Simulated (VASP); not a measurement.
A run of VASP 6.6.1 is set up as follows.

Contents of INCAR:

```
SYSTEM = LiNbO3
PREC     = Accurate       ! precision mode
ENCUT    = 520            ! plane-wave cutoff, eV
EDIFF    = 1E-7           ! SCF threshold, eV
ISMEAR   = 0              ! smearing method
SIGMA    = 0.05           ! smearing width, eV
LREAL    = Auto         
LASPH    = .True.         ! aspherical terms in the spheres
NELM     = 60             ! most SCF steps
ALGO     = Normal         ! electronic algorithm
ISIF     = 2              ! what is computed and relaxed
LWAVE    = .False.        ! write WAVECAR
LCHARG   = .False.        ! write CHGCAR
GGA      = PE             ! functional
NBANDS   = 84             ! bands
ISYM     = 0            
LUSENCCL = .False.
```

File KPOINTS:

```
regular mesh
0
Gamma
  5 5 3
  0 0 0
```

Contents of POSCAR:

```
LiNbO3
1.0
   -5.1896854048      0.0000000000      0.0000000000
   -2.5948427024     -4.4943993982      0.0000000000
   -2.5948427024     -1.4981331327      9.8443622691
Li Nb O
4 4 12
Direct
    0.3697625250      0.3697625250      0.5930124249
    0.8612974431      0.8612974431      0.1184076707
    0.1155299841      0.1155299841      0.3557100478
    0.6239950660      0.6239950660      0.8303148020
    0.5032253014      0.5032253014      0.1926240957
    1.0116903834      1.0116903834      0.6672288498
    0.2659229244      0.2659229244      0.9045312269
    0.7574578424      0.7574578424      0.4299264727
    0.2766513149      0.6397507927      0.7566245443
    0.7681862329      0.1312857107      0.2820197901
    0.0292733482      0.2766513149      0.7566245443
    0.5208082662      0.7681862329      0.2820197901
    0.6397507927      0.0292733482      0.7566245443
    0.1312857107      0.5208082662      0.2820197901
    0.5139536920      0.2665757253      0.0447174130
    0.0224187739      0.7750408072      0.5193221672
    0.2665757253      0.8770531698      0.0447174130
    0.7750408072      0.3855182517      0.5193221672
    0.8770531698      0.5139536920      0.0447174130
    0.3855182517      0.0224187739      0.5193221672
```

Potentials or basis: VASP PAW PBE potentials, release 64 (Li_sv, Nb_sv, O).

Run with:

```console
$ cat potpaw_PBE.64/Li_sv/POTCAR potpaw_PBE.64/Nb_sv/POTCAR potpaw_PBE.64/O/POTCAR > POTCAR
$ mpirun -np 1 vasp_std > vasp.out
```

Predict the largest force.

7.611 eV/Å.

What does it give for the band gap on the k mesh?

1.40 eV (least direct gap 1.41 eV).

Forces on the atoms (eV/Å):
```
Li   0.001  0.001 -0.250
Li   0.000  0.000 -0.203
Li  -0.002 -0.001 -0.350
Li   0.001  0.001  0.450
Nb  -0.002  0.000 -2.299
Nb   0.000  0.000 -1.549
Nb   0.000  0.000  7.611
Nb   0.000  0.000 -1.778
O   -0.096  0.674  1.108
O   -0.042  0.470  0.636
O   -0.540 -0.421  1.109
O   -0.383 -0.273  0.638
O    0.631 -0.254  1.105
O    0.430 -0.194  0.638
O    1.952  0.238 -2.972
O   -0.417 -0.195  0.684
O   -0.768 -1.811 -2.972
O    0.042  0.455  0.683
O   -1.181  1.576 -2.972
O    0.372 -0.265  0.684
```

Caveat: the cell differs from its parent crystal (the distance across one plane changed); an odd mesh through Γ misses points on the zone boundary, where band edges can lie; forces of over 1 eV/Å act on the atoms, so gaps and moduli don't describe the material at rest.

The PBE single point behind this (20 atoms in its input) took 5.8 min of wall time on one NVIDIA H100 GPU, with one MPI rank of AMD EPYC 7R13 (Zen 3). The host and GPU were shared with other jobs.
